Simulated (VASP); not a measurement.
# AlH (R-3m) in VASP: a series of runs

The runs below take AlH through relaxation of cell and atoms, single point, with PBE.

Everything below comes from runs of VASP 6.6.1. Logs are shortened: lines on timing, memory, paths and dates and some standing lists are left out, and cuts for length are marked.

### Step 1. The cell of the first run

Symmetry: R-3m, No. 166, trigonal system. Conventional cell: a = 2.963 Å, b = 2.963 Å, c = 15.849 Å, α = 90.00°, β = 90.00°, γ = 120.00°. Within 2.5 Å of Al (site symmetry 3m) lie 4 H at 1.92 to 2.24 Å. Within 2.5 Å of H (site symmetry 3m) lie 4 Al at 1.92 to 2.24 Å and 3 H at 2.19 Å.

### Step 2. Relaxation of cell and atoms, PBE

Input file INCAR:

```
SYSTEM = AlH
PREC     = Accurate       ! precision mode
ENCUT    = 600            ! plane-wave cutoff, eV
EDIFF    = 1E-6           ! SCF threshold, eV
ISMEAR   = 0              ! smearing method
SIGMA    = 0.1            ! smearing width, eV
LREAL    = .FALSE.        ! projectors in reciprocal space
LASPH    = .TRUE.         ! aspherical terms in the spheres
NELM     = 80             ! most SCF steps
ALGO     = Normal         ! electronic algorithm
ISIF     = 3              ! what is computed and relaxed
LWAVE    = .FALSE.        ! write WAVECAR
LCHARG   = .FALSE.        ! write CHGCAR
GGA      = PE             ! functional
IBRION   = 2              ! ionic algorithm
NSW      = 100            ! ionic steps
EDIFFG   = -0.01          ! ionic threshold
```

Input file KPOINTS:

```
Automatic mesh
0
G
  18 18 18
  0 0 0
```

Input file POSCAR:

```
AlH
1.0
    1.4813006703      0.8552293407      5.2831264015
   -1.4813006703      0.8552293407      5.2831264015
    0.0000000000     -1.7104586815      5.2831264015
Al H
2 2
Direct
    0.2351864667      0.2351864667      0.2351864667
    0.7648135333      0.7648135333      0.7648135333
    0.3767220072      0.3767220072      0.3767220072
    0.6232779928      0.6232779928      0.6232779928
```

Potentials or basis: VASP PAW PBE potentials, release 64 (Al, H).

Run with:

```
> cat potpaw_PBE.64/Al/POTCAR potpaw_PBE.64/H/POTCAR > POTCAR
> mpirun -np 1 vasp_std > vasp.out
```

OUTCAR:

```text
SYSTEM = AlH
   PREC = Accurate
   ENCUT = 600
   EDIFF = 1E-6
   ISMEAR = 0
   LREAL = .FALSE.
   LASPH = .TRUE.
   NELM = 80
   ISIF = 3
   GGA = PE
   IBRION = 2
   NSW = 100
   EDIFFG = -0.01

 ion  position               nearest neighbor table
   1  0.235  0.235  0.235-   4 1.92   4 1.92   4 1.92   2 2.76   2 2.76   2 2.76
   2  0.765  0.765  0.765-   3 1.92   3 1.92   3 1.92   1 2.76   1 2.76   1 2.76
   3  0.377  0.377  0.377-   2 1.92   2 1.92   2 1.92
   4  0.623  0.623  0.623-   1 1.92   1 1.92   1 1.92

  LATTYP: Found a trigonal (rhomboedric) cell.
 ALAT       =     5.5531156548
 COS(alpha) =     0.8576875167

  Lattice vectors:

 A1 = (   1.4813006703,   0.8552293407,   5.2831264015)
 A2 = (  -1.4813006703,   0.8552293407,   5.2831264015)
 A3 = (   0.0000000000,  -1.7104586815,   5.2831264015)

Analysis of symmetry for initial positions (statically):
=====================================================================
 Subroutine PRICEL returns:
 Original cell was already a primitive cell.

 Routine SETGRP: Setting up the symmetry group for a
 trigonal (rhombohedral) supercell.

 Subroutine GETGRP returns: Found 12 space group operations
 (whereof 12 operations were pure point group operations)
 out of a pool of 12 trial point group operations.

The static configuration has the point symmetry D_3d.

Analysis of symmetry for dynamics (positions and initial velocities):
=====================================================================
 Subroutine PRICEL returns:
 Original cell was already a primitive cell.

 Routine SETGRP: Setting up the symmetry group for a
 trigonal (rhombohedral) supercell.

 Subroutine GETGRP returns: Found 12 space group operations
 (whereof 12 operations were pure point group operations)
 out of a pool of 12 trial point group operations.

The dynamic configuration has the point symmetry D_3d.

 Subroutine INISYM returns: Found 12 space group operations
 (whereof 12 operations are pure point group operations),
 and found     1 'primitive' translations

----------------------------------------------------------------------------------------

                                     Primitive cell

  volume of cell :      40.1576

  direct lattice vectors                    reciprocal lattice vectors
     1.481300670  0.855229341  5.283126401     0.337541196  0.194879500  0.063093954
    -1.481300670  0.855229341  5.283126401    -0.337541196  0.194879500  0.063093954
     0.000000000 -1.710458682  5.283126401     0.000000000 -0.389759001  0.063093954

  length of vectors
     5.553115655  5.553115655  5.553115655     0.394832782  0.394832782  0.394832782

  position of ions in fractional coordinates (direct lattice)
     0.235186467  0.235186467  0.235186467
     0.764813533  0.764813533  0.764813533
     0.376722007  0.376722007  0.376722007
     0.623277993  0.623277993  0.623277993

  ion indices of the primitive-cell ions
   primitive index   ion index
                 1           1
                 2           2
                 3           3
                 4           4

----------------------------------------------------------------------------------------

 KPOINTS: Automatic mesh

Automatic generation of k-mesh.
 Grid dimensions read from file:
 generate k-points for:   18   18   18

 Generating k-lattice:

  Cartesian coordinates                     Fractional coordinates (reciprocal lattice)
     0.018752289  0.010826639  0.003505220     0.055555556  0.000000000  0.000000000
    -0.018752289  0.010826639  0.003505220     0.000000000  0.055555556  0.000000000
     0.000000000 -0.021653278  0.003505220     0.000000000  0.000000000  0.055555556

  Length of vectors
     0.021935155  0.021935155  0.021935155

  Shift w.r.t. Gamma in fractional coordinates (k-lattice)
     0.000000000  0.000000000  0.000000000

 Subroutine IBZKPT returns following result:
 ===========================================

 Found    580 irreducible k-points:

 Following reciprocal coordinates:
            Coordinates               Weight
  0.000000  0.000000  0.000000      1.000000
  0.055556  0.000000  0.000000      6.000000
  0.111111  0.000000  0.000000      6.000000
  0.166667  0.000000  0.000000      6.000000
  0.222222  0.000000 -0.000000      6.000000
  0.277778 -0.000000 -0.000000      6.000000
[... 16 lines left out ...]
 -0.277778  0.055556  0.000000     12.000000
 -0.222222  0.055556  0.000000     12.000000
 [... further k-points ...]
   k-points           NKPTS =    580   k-points in BZ     NKDIM =    580   number of bands    NBANDS=      8
   number of dos      NEDOS =    301   number of ions     NIONS =      4
   total plane-waves  NPLWV = 110592
   dimension x,y,z NGX =    48 NGY =   48 NGZ =   48
   dimension x,y,z NGXF=    96 NGYF=   96 NGZF=   96
   ions per type =               2   2
   NGX,Y,Z   is equivalent  to a cutoff of  14.37, 14.37, 14.37 a.u.
   NGXF,Y,Z  is equivalent  to a cutoff of  28.74, 28.74, 28.74 a.u.
 SYSTEM =  AlH
   PREC   = accura    normal or accurate (medium, high low for compatibility)
   ISTART =      0    job   : 0-new  1-cont  2-samecut
   ICHARG =      2    charge: 1-file 2-atom 10-const
   ISPIN  =      1    spin polarized calculation?
   LNONCOLLINEAR =      F non collinear calculations
   LSORBIT =      F    spin-orbit coupling
   LASPH  =      T    aspherical Exc in radial PAW
   ENCUT  =  600.0 eV  44.10 Ry    6.64 a.u.  11.09 11.09 11.09*2*pi/ulx,y,z
   NELM   =     80;   NELMIN=  2; NELMDL= -5     # of ELM steps
   EDIFF  = 0.1E-05   stopping-criterion for ELM
   LREAL  =      F    real-space projection
   EDIFFG = -.1E-01   stopping-criterion for IOM
   NSW    =    100    number of steps for IOM
   IBRION =      2    ionic relax: 0-MD 1-quasi-New 2-CG
   NFREE  =      1    steps in history (QN), initial steepest desc. (CG)
   ISIF   =      3    stress and relaxation
   ISYM   =      2    0-nonsym 1-usesym 2-fastsym
   POTIM  = 0.5000    time-step for ionic-motion
   TEBEG  =    0.0;   TEEND  =   0.0 temperature during run
   PSTRESS=    0.0 pullay stress
   NELECT =       8.0000    total number of electrons
   NUPDOWN=      -1.0000    fix difference up-down
   EMIN   =  10.00;   EMAX   =-10.00  energy-range for DOS
   EFERMI =   0.00;   METHOD = LEGACY
   ISMEAR =     0;   SIGMA  =   0.10  broadening in eV -4-tet -1-fermi 0-gaus
   EFERMI_NEDOS =   21; number of points for ismear=-14 and -15
   IALGO  =     38    algorithm
   IMIX   =      4    mixing-type and parameters
     AMIX     =   0.40;   BMIX     =  1.00
     AMIX_MAG =   1.60;   BMIX_MAG =  1.00
  volume/ion in A,a.u.               =      10.04        67.75
  Fermi-wavevector in a.u.,A,eV,Ry     =   0.956127  1.806818 12.438152  0.914178
  Thomas-Fermi vector in A             =   2.085027
   LORBIT       =      0    0 simple, 1 ext, 2 COOP (PROOUT), +10 PAW based schemes
   GGA     = PE    functional components
   LHFCALC =     F    Hartree Fock is set to
   AEXX    =    0.0000 exact exchange contribution
   IVDW    =     0    specifies the selected vdW correction
   LEPSILON=     F    determine dielectric tensor
   LRPA    =     F    only Hartree local field effects (RPA)
 conjugate gradient relaxation of ions
 non-spin polarized calculation
 Gauss-broadening in eV      SIGMA  =   0.10
  energy-cutoff  :      600.00
  volume of cell :       40.16
 maximum number of plane-waves:      1360
 NGX is ok and might be reduce to    48

--------------------------------------- Ionic step        1  -------------------------------------------

 number of electron       8.0000000 magnetization

 Free energy of the ion-electron system (eV)
  ---------------------------------------------------
  ext. energy  EPLUGINS =         0.00000000
  ---------------------------------------------------
  free energy    TOTEN  =       -13.08458220 eV

  energy without entropy =      -13.07946714  energy(sigma->0) =      -13.08202467

------------------------ aborting loop because EDIFF is reached ----------------------------------------

  FORCE on cell =-STRESS in cart. coord.  units (eV):
  Direction    XX          YY          ZZ          XY          YZ          ZX
  --------------------------------------------------------------------------------------
  -------------------------------------------------------------------------------------
  Total        0.1777002      0.1777002      0.0512760      0.0000000     -0.0000000      0.0000000
  in kB        7.0897415      7.0897415      2.0457698      0.0000000     -0.0000000      0.0000000
  external PRESSURE =       5.4084176 kB  Pullay stress =       0.0000000 kB
[... 175 lines left out ...]
  energy  without entropy=      -13.0806869660  energy(sigma->0) =      -13.08316822

--------------------------------------- Ionic step        6  -------------------------------------------

 number of electron       8.0000000 magnetization

 Free energy of the ion-electron system (eV)
  ---------------------------------------------------
  ext. energy  EPLUGINS =         0.00000000
  ---------------------------------------------------
  free energy    TOTEN  =       -13.08587586 eV

  energy without entropy =      -13.08106179  energy(sigma->0) =      -13.08346882

 E-fermi :   6.9437     XC(G=0): -10.0560

 val. band max:        6.9406663080   @ k =  -0.2778   0.0556   0.0556
 cond. band min:       6.9456237639   @ k =  -0.1667  -0.4444   0.0556
 fundamental gap:      0.0049574558
 Fermi energy:         6.9437031192

 k-point     1 :       0.0000    0.0000    0.0000
  band No.  band energies     occupation
      1      -5.2431      2.00000
      2      -0.7659      2.00000
      3       0.5610      2.00000
      4      12.1834      0.00000
      5      15.5266      0.00000
      6      16.2884      0.00000
      7      16.3110      0.00000
      8      16.3110      0.00000
[... 243 lines left out ...]
 k-point    24 :      -0.2222    0.0556    0.0000
  band No.  band energies     occupation
      1      -3.8799      2.00000
      2       0.2463      2.00000
      3       1.9307      2.00000
      4       7.8989      0.00000
      5       8.8648      0.00000
      6      11.7641      0.00000
      7      12.9939      0.00000
      8      14.6176      0.00000

 [... further k-points ...]

------------------------ aborting loop because EDIFF is reached ----------------------------------------

  FORCE on cell =-STRESS in cart. coord.  units (eV):
  Direction    XX          YY          ZZ          XY          YZ          ZX
  --------------------------------------------------------------------------------------
  -------------------------------------------------------------------------------------
  Total       -0.0025254     -0.0025254     -0.0013636      0.0000000      0.0000000      0.0000000
  in kB       -0.0998402     -0.0998402     -0.0539085      0.0000000      0.0000000      0.0000000
  external PRESSURE =      -0.0845296 kB  Pullay stress =       0.0000000 kB
[... 19 lines left out ...]
  FREE ENERGIE OF THE ION-ELECTRON SYSTEM (eV)
  ---------------------------------------------------
  free  energy   TOTEN  =       -13.0858758568 eV

  energy  without entropy=      -13.0810617862  energy(sigma->0) =      -13.08346882

 reached required accuracy - stopping structural energy minimisation
```

Run time: 15 min. Hardware: 1 thread of Intel Xeon 6975P-C (Granite Rapids), shared host; peak memory 0.5 GiB.

Results:

```yaml
Free_energy: -13.0859 eV
Relaxed_volume: 10.13 Å³/atom
Relaxed_cell: a = 5.539 Å, b = 5.539 Å, c = 5.539 Å, α = 31.23°, β = 31.23°, γ = 31.23°
Space_group_after_relaxing_to_0.1_Å: R-3m (No. 166)
Energy_gained_by_relaxing: 0.3 meV/atom
Ionic_steps: 6
Pressure_after_relaxing: 0.0 GPa
Largest_force_after_relaxing: 0.005 eV/Å
Band_gap_on_the_k_mesh: zero (bands 4 and 5 overlap by 6.99 eV)
```

Forces on the atoms (eV/Å):
```
Al   0.000  0.000  0.005
Al   0.000  0.000 -0.005
H    0.000  0.000 -0.003
H    0.000  0.000  0.003
```

The path:
```
step  energy change (eV)  largest force (eV/Å)  pressure (GPa)  volume (Å³)
   1              0.0000                0.0239            0.54        40.16
   2             -0.0007                0.0208            0.20        40.35
   3             -0.0009                0.0253           -0.19        40.59
   4             -0.0009                0.0248           -0.14        40.55
   5             -0.0011                0.0167           -0.10        40.55
   6             -0.0013                0.0054           -0.01        40.53
```

Final structure:
```
Al H
1.0
     1.49073    0.86068    5.26445
    -1.49073    0.86068    5.26445
     0.00000   -1.72135    5.26445
Al H
2 2
Direct
  0.23556 0.23556 0.23556
  0.76444 0.76444 0.76444
  0.37722 0.37722 0.37722
  0.62278 0.62278 0.62278
```

### Step 3. Single point, PBE

This run uses another cell than the first one, of 11.22 Å³/atom.

Input file INCAR:

```
PREC = Accurate
ENCUT = 500
EDIFF = 1E-6
ISMEAR = 0
SIGMA = 0.1
LREAL = False
LASPH = True
NELM = 120
ALGO = Normal
ISIF = 2
LWAVE = False
LCHARG = False
GGA = PE
NBANDS = 12
GGA_COMPAT = False
```

Input file KPOINTS:

```
Automatic mesh
0
Gamma
  6 6 6
```

Input file POSCAR:

```
AlH
1.0
    1.3620190838      0.7863620847      6.9832995483
   -1.3620190838      0.7863620847      6.9832995483
    0.0000000000     -1.5727241694      6.9832995483
Al H
2 2
Direct
    0.2137000000      0.2137000000      0.2137000000
    0.7863000000      0.7863000000      0.7863000000
    0.3914000000      0.3914000000      0.3914000000
    0.6086000000      0.6086000000      0.6086000000
```

Potentials or basis: VASP PAW PBE potentials, release 64 (Al, H).

Run with:

```
> cat potpaw_PBE.64/Al/POTCAR potpaw_PBE.64/H/POTCAR > POTCAR
> mpirun -np 1 vasp_std > vasp.out
```

It took 1.7 min on 1 thread of AMD EPYC (Zen 3), shared host; peak memory 0.32 GiB.

The run converged. Its results:

| Quantity | Value |
| --- | --- |
| Free energy | -12.4497 eV |
| Pressure | 5.7 GPa |
| Largest force | 2.205 eV/Å |
| Band gap on the k mesh | zero (bands 4 and 5 overlap by 2.27 eV) |

Forces on the atoms (eV/Å):
```
Al   0.000  0.000  2.205
Al   0.000  0.000 -2.205
H    0.000  0.000  0.639
H    0.000  0.000 -0.639
```

Stress tensor (GPa, compression positive):
```
7.25 0.00 0.00
0.00 7.25 0.00
0.00 0.00 2.74
```

Levels at points of the mesh, in eV from the Fermi level:
| k point | band 1 | band 2 | band 3 | band 4 | band 5 | band 6 | band 7 | band 8 |
| --- | --- | --- | --- | --- | --- | --- | --- | --- |
| (0.00, 0.00, 0.00) | -12.21 | -9.40 | -6.66 | 0.48 | 3.34 | 11.68 | 11.68 | 11.77 |
| (0.50, 0.00, 0.00) | -6.49 | -5.44 | -4.70 | -2.14 | -0.74 | 1.96 | 4.84 | 6.13 |
| (0.50, 0.50, 0.00) | -6.42 | -5.40 | -4.95 | -1.66 | -1.09 | 2.31 | 4.37 | 6.14 |
| (0.50, 0.50, 0.50) | -12.14 | -9.79 | -5.81 | -1.45 | 7.19 | 8.54 | 11.67 | 11.67 |

Caveat: the k points lie up to 0.45 Å⁻¹ apart, too coarse for converged energies and pressures of a metal; forces of over 1 eV/Å act on the atoms, so gaps and moduli don't describe the material at rest.

The gap in the log of VASP goes by the Fermi energy; the results here count the filled bands.